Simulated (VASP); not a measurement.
Input of a VASP 6.6.1 run:

The input POSCAR:

```
As
1.0
    3.6463993912      0.0000000000      0.0000000000
   -1.8231996956      3.1578745052      0.0000000000
    0.0000000000      0.0000000000     26.4156438000
As
2
Direct
    0.3333333333      0.6666666667      0.3209572418
    0.6666666667      0.3333333333      0.3721101708
```

Contents of INCAR.step1:

```
ALGO = Normal
DIPOL = 0.5 0.5 0.347
EDIFF = 1E-5
ENCUT = 520
GGA = PE
IDIPOL = 3
ISIF = 2
ISMEAR = 0
LASPH = True
LDIPOL = True
LREAL = False
LWAVE = True
NBANDS = 12
NELM = 80
PREC = Accurate
SIGMA = 0.01
```

INCAR.step2

```
ALGO = Normal
DIPOL = 0.5 0.5 0.347
EDIFF = 1E-7
ENCUT = 520
GGA = PE
HFSCREEN = 0.2079
IDIPOL = 3
ISIF = 2
ISMEAR = 0
ISTART = 1
LASPH = True
LCHARG = True
LDIPOL = True
LELF = True
LHFCALC = True
LREAL = False
LVACPOTAV = True
LVHAR = True
LWAVE = False
NBANDS = 12
NELM = 80
PREC = Accurate
PRECFOCK = Normal
SIGMA = 0.01
```

File KPOINTS:

```
k-points
0
Gamma
  6 6 1
```

Potentials or basis: VASP PAW PBE potentials, release 64 (As).

Run with:

```sh
$ cat potpaw_PBE.64/As/POTCAR > POTCAR
$ cp INCAR.step1 INCAR
$ mpirun -np 1 vasp_std > vasp.out
$ cp INCAR.step2 INCAR
$ mpirun -np 1 vasp_std > vasp.out
```

What does it give for the band gap on the k mesh?

2.49 eV (least direct gap 2.63 eV).

Estimate the largest force.

0.088 eV/Å.

Forces in eV/Å, atoms in the order of the input:
```
As   0.000  0.000  0.088
As   0.000  0.000 -0.088
```

Caveat: the cell differs from its parent crystal (strain +2.0%); the PAW data sets were made with another functional, which shifts forces and pressure a little.

Timing: the HSE06 single point behind this (2 atoms in its input) took 14 min (wall time) on one MPI rank of Intel Xeon 6975P-C (Granite Rapids). The host was shared with other jobs.
